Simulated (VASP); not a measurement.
**HOs12 (a cell with a defect): single point with PBE**

System: HOs12 (a cell with a defect).

```
Os H
1.0
     5.48000    0.00000    0.00000
    -4.11000    7.11873    0.00000
     0.00000    0.00000    4.32646
Os H
12 1
Cartesian
  0.0426 -0.0318 0.0358
  -0.0530 1.6164 2.1399
  -1.2773 2.3145 0.0381
  -1.4033 4.0248 2.1319
  -2.7139 4.7627 -0.0820
  -2.7335 6.3452 2.2120
  2.7613 0.0360 -0.0130
  2.7001 1.5845 2.1829
  1.3834 2.3034 -0.0270
  1.2885 3.8999 2.0445
  -0.0196 4.7477 0.0902
  0.0326 6.3613 2.2210
  2.6013 3.3688 3.0084
```

```
Program             : VASP 6.6.1
Task                : single point
Functional          : PBE
Potentials or basis : VASP PAW PBE potentials, release 64 (Os, H)
Cutoff              : 520 eV
k mesh              : 4 × 3 × 4
Occupations         : fermi-dirac, width 0.15 eV
Spin                : no spin polarisation
```

- Pressure: 15.2 GPa
- Largest force: 2.483 eV/Å
- Band gap on the k mesh: zero (an odd number of electrons rules out a gap without spin polarisation)

Forces in eV/Å, atoms in the order of the input:
```
Os  -0.410  0.530 -0.246
Os   0.983 -1.290  0.720
Os  -1.609  1.353 -0.910
Os   1.412 -0.829 -0.100
Os  -0.781  0.092  2.179
Os   0.007  0.212 -0.997
Os   0.049 -0.820  0.632
Os   0.993 -0.930 -0.904
Os  -0.750  0.903  0.540
Os  -0.108  1.640  1.427
Os   0.017  0.628 -2.402
Os  -0.495 -0.776 -0.714
H    0.692 -0.712  0.776
```

Stress tensor (GPa, compression positive):
```
14.32 -0.83  0.55
-0.83 13.24 -0.72
 0.55 -0.72 18.03
```

Levels at points of the mesh, in eV from the Fermi level:
```
           k point  band 46  band 47  band 48  band 49  band 50  band 51
(0.00, 0.00, 0.00)    -0.03     0.15     0.27     0.48     0.53     0.70
(0.50, 0.00, 0.00)    -0.94    -0.68    -0.66    -0.48    -0.35    -0.22
(0.00, 0.00, 0.50)    -1.02    -0.63    -0.43     0.49     0.55     0.74
(0.50, 0.00, 0.50)    -1.34    -1.31    -1.22     0.46     0.50     0.56
```

It took 7.5 min on 1 thread of Intel(R) Xeon(R) Processor (Emerald Rapids), on a shared host, peak memory 0.38 GiB.

Caveat: the k points lie up to 0.36 Å⁻¹ apart, too coarse for converged energies and pressures of a metal; the atoms stand as in a frame of molecular dynamics; spin-orbit coupling is left out, which moves the levels of the heavy elements.
